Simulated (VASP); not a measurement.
# Si (Fd-3m) in VASP: single point with PBE

Aim: the single point of Si with PBE.

Program: VASP 6.6.1. These are calculated values, not measurements. Logs are shortened: lines on timing, memory, paths and dates and some standing lists are left out, and cuts for length are marked.

### Step 1. The cell of the first run

Symmetry: Fd-3m, No. 227, cubic system. Conventional cell: a = 5.431 Å, b = 5.431 Å, c = 5.431 Å, α = 90.00°, β = 90.00°, γ = 90.00°. Within 3.1 Å of Si (site symmetry -43m) lie 4 Si at 2.35 Å.

### Step 2. Single point, PBE

INCAR reads:

```
ALGO = Normal
EDIFF = 1E-6
ENCUT = 500
GGA = PE
GGA_COMPAT = False
ISIF = 2
ISMEAR = 0
LASPH = True
LCHARG = False
LREAL = False
LWAVE = False
NBANDS = 21
NELM = 120
PREC = Accurate
SIGMA = 0.05
```

KPOINTS reads:

```
k-points
0
Gamma
  8 8 3
```

POSCAR reads:

```
Si
1.0
    2.7154700000     -2.7154700000      0.0000000000
    2.7154700000      0.0000000000     -2.7154700000
    5.4309400000      5.4309400000      5.4309400000
Si
6
Direct
    0.6666666667      0.6666666667      0.8333333333
    1.0000000000      0.0000000000      0.5000000000
    0.3333333333      0.3333333333      0.1666666667
    0.6666666667      0.6666666667      0.0833333333
    1.0000000000      1.0000000000      0.7500000000
    0.3333333333      0.3333333333      0.4166666667
```

Potentials or basis: VASP PAW PBE potentials, release 64 (Si).

Launch:

```
$ cat potpaw_PBE.64/Si/POTCAR > POTCAR
$ mpirun -np 1 vasp_std > vasp.out
```

OUTCAR:

```text
EDIFF = 1E-6
   ENCUT = 500
   GGA = PE
   ISIF = 2
   ISMEAR = 0
   LASPH = True
   LREAL = False
   NELM = 120
   PREC = Accurate

 ion  position               nearest neighbor table
   1  0.667  0.667  0.833-   5 2.35   4 2.35   5 2.35   5 2.35
   2  0.000  0.000  0.500-   6 2.35   5 2.35   6 2.35   6 2.35
   3  0.333  0.333  0.167-   6 2.35   4 2.35   4 2.35   4 2.35
   4  0.667  0.667  0.083-   3 2.35   3 2.35   1 2.35   3 2.35
   5  0.000  0.000  0.750-   1 2.35   1 2.35   1 2.35   2 2.35
   6  0.333  0.333  0.417-   2 2.35   2 2.35   2 2.35   3 2.35

  LATTYP: Found a hexagonal cell.
 ALAT       =     3.8402545022
 C/A-ratio  =     2.4494897428

  Lattice vectors:

 A1 = (  -2.7154700000,   0.0000000000,   2.7154700000)
 A2 = (   2.7154700000,  -2.7154700000,   0.0000000000)
 A3 = (   5.4309400000,   5.4309400000,   5.4309400000)

Analysis of symmetry for initial positions (statically):
=====================================================================
 Subroutine PRICEL returns following result:

  LATTYP: Found a face centered cubic cell.
 ALAT       =     5.4309399997

  Lattice vectors:

 A1 = (  -2.7154700000,  -2.7154699997,   0.0000000003)
 A2 = (   0.0000000000,  -2.7154699992,   2.7154700008)
 A3 = (  -2.7154700000,   0.0000000000,   2.7154700000)

   3 primitive cells build up your supercell.

 Routine SETGRP: Setting up the symmetry group for a
 hexagonal supercell.

 Subroutine GETGRP returns: Found 12 space group operations
 (whereof  6 operations were pure point group operations)
 out of a pool of 24 trial point group operations.

The static configuration has the point symmetry C_3v.
 The point group associated with its full space group is D_3d.

Analysis of symmetry for dynamics (positions and initial velocities):
=====================================================================
 Subroutine PRICEL returns following result:

  LATTYP: Found a face centered cubic cell.
 ALAT       =     5.4309399997

  Lattice vectors:

[... 106 lines left out ...]
   ICHARG =      2    charge: 1-file 2-atom 10-const
   ISPIN  =      1    spin polarized calculation?
   LNONCOLLINEAR =      F non collinear calculations
   LSORBIT =      F    spin-orbit coupling
   LASPH  =      T    aspherical Exc in radial PAW
   ENCUT  =  500.0 eV  36.75 Ry    6.06 a.u.   7.00  7.00 17.15*2*pi/ulx,y,z
   NELM   =    120;   NELMIN=  2; NELMDL= -5     # of ELM steps
   EDIFF  = 0.1E-05   stopping-criterion for ELM
   LREAL  =      F    real-space projection
   EDIFFG = 0.1E-04   stopping-criterion for IOM
   NSW    =      0    number of steps for IOM
   IBRION =     -1    ionic relax: 0-MD 1-quasi-New 2-CG
   NFREE  =      0    steps in history (QN), initial steepest desc. (CG)
   ISIF   =      2    stress and relaxation
   ISYM   =      2    0-nonsym 1-usesym 2-fastsym
   POTIM  = 0.5000    time-step for ionic-motion
   TEBEG  =    0.0;   TEEND  =   0.0 temperature during run
   PSTRESS=    0.0 pullay stress
   NELECT =      24.0000    total number of electrons
   NUPDOWN=      -1.0000    fix difference up-down
   EMIN   =  10.00;   EMAX   =-10.00  energy-range for DOS
   EFERMI =   0.00;   METHOD = LEGACY
   ISMEAR =     0;   SIGMA  =   0.05  broadening in eV -4-tet -1-fermi 0-gaus
   EFERMI_NEDOS =   21; number of points for ismear=-14 and -15
   IALGO  =     38    algorithm
   IMIX   =      4    mixing-type and parameters
     AMIX     =   0.40;   BMIX     =  1.00
     AMIX_MAG =   1.60;   BMIX_MAG =  1.00
  volume/ion in A,a.u.               =      20.02       135.12
  Fermi-wavevector in a.u.,A,eV,Ry     =   0.957010  1.808487 12.461143  0.915868
  Thomas-Fermi vector in A             =   2.085990
   LORBIT       =      0    0 simple, 1 ext, 2 COOP (PROOUT), +10 PAW based schemes
   GGA     = PE    functional components
   LHFCALC =     F    Hartree Fock is set to
   AEXX    =    0.0000 exact exchange contribution
   IVDW    =     0    specifies the selected vdW correction
   LEPSILON=     F    determine dielectric tensor
   LRPA    =     F    only Hartree local field effects (RPA)
 non-spin polarized calculation
 Gauss-broadening in eV      SIGMA  =   0.05
  energy-cutoff  :      500.00
  volume of cell :      120.14
 maximum number of plane-waves:      3075
   NGX = 13   NGY = 13   NGZ = 35

 number of electron      24.0000000 magnetization

 Free energy of the ion-electron system (eV)
  ---------------------------------------------------
  ext. energy  EPLUGINS =         0.00000000
  ---------------------------------------------------
  free energy    TOTEN  =       -32.52887818 eV

  energy without entropy =      -32.52887818  energy(sigma->0) =      -32.52887818

 E-fermi :   6.0570     XC(G=0):  -9.4082

 val. band max:        5.8252124789   @ k =   0.0000   0.0000   0.0000
 cond. band min:       6.5123134835   @ k =   0.3750   0.0000   0.3333
 fundamental gap:      0.6871010046
 Fermi energy:         6.0570057540

 k-point     1 :       0.0000    0.0000    0.0000
  band No.  band energies     occupation
      1      -6.1314      2.00000
      2      -4.7548      2.00000
      3      -4.7548      2.00000
      4       0.4949      2.00000
      5       0.4949      2.00000
      6       4.8265      2.00000
[... 565 lines left out ...]
     20      10.9302      0.00000
     21      11.1064      0.00000

 [... further k-points ...]

------------------------ aborting loop because EDIFF is reached ----------------------------------------

  FORCE on cell =-STRESS in cart. coord.  units (eV):
  Direction    XX          YY          ZZ          XY          YZ          ZX
  --------------------------------------------------------------------------------------
  -------------------------------------------------------------------------------------
  Total        1.4467701      1.4467701      1.4467701     -0.0150034     -0.0150034     -0.0150034
  in kB       19.2940689     19.2940689     19.2940689     -0.2000846     -0.2000846     -0.2000846
  external PRESSURE =      19.2940689 kB  Pullay stress =       0.0000000 kB

 VOLUME and BASIS-vectors are now :
 -----------------------------------------------------------------------------
  energy-cutoff  :      500.00
  volume of cell :      120.14
      direct lattice vectors                 reciprocal lattice vectors
     2.715470000 -2.715470000  0.000000000     0.122753458 -0.245506917  0.122753458
     2.715470000  0.000000000 -2.715470000     0.122753458  0.122753458 -0.245506917
     5.430940000  5.430940000  5.430940000     0.061376729  0.061376729  0.061376729

 POSITION                                       TOTAL-FORCE (eV/Angst)
 -----------------------------------------------------------------------------------
      8.14641      2.71547      2.71547        -0.000781     -0.000781     -0.000781
      2.71547      2.71547      2.71547        -0.000781     -0.000781     -0.000781
      2.71547      0.00000      0.00000        -0.000781     -0.000781     -0.000781
      4.07320     -1.35774     -1.35774         0.000781      0.000781      0.000781
      4.07320      4.07320      4.07320         0.000781      0.000781      0.000781
      4.07320      1.35774      1.35774         0.000781      0.000781      0.000781
 -----------------------------------------------------------------------------------
    total drift:                                0.000000      0.000000      0.000000

  FREE ENERGIE OF THE ION-ELECTRON SYSTEM (eV)
  ---------------------------------------------------
  free  energy   TOTEN  =       -32.5288781829 eV

  energy  without entropy=      -32.5288781829  energy(sigma->0) =      -32.52887818
```

It took 52 s on 1 thread of Intel Xeon (Emerald Rapids), shared host; peak memory 0.22 GiB.

Results:

```yaml
Free_energy: -32.5289 eV
Pressure: 1.9 GPa
Band_gap_on_the_k_mesh: 0.69 eV
```

Levels at points of the mesh, in eV from the valence-band top:
```
           k point  band 10  band 11  band 12  band 13  band 14  band 15
(0.00, 0.00, 0.00)     0.00     0.00     0.00     1.77     1.77     2.57
(0.50, 0.00, 0.00)    -2.77    -1.77    -1.77     0.71     0.71     2.04
```

A k mesh can miss the band edges.
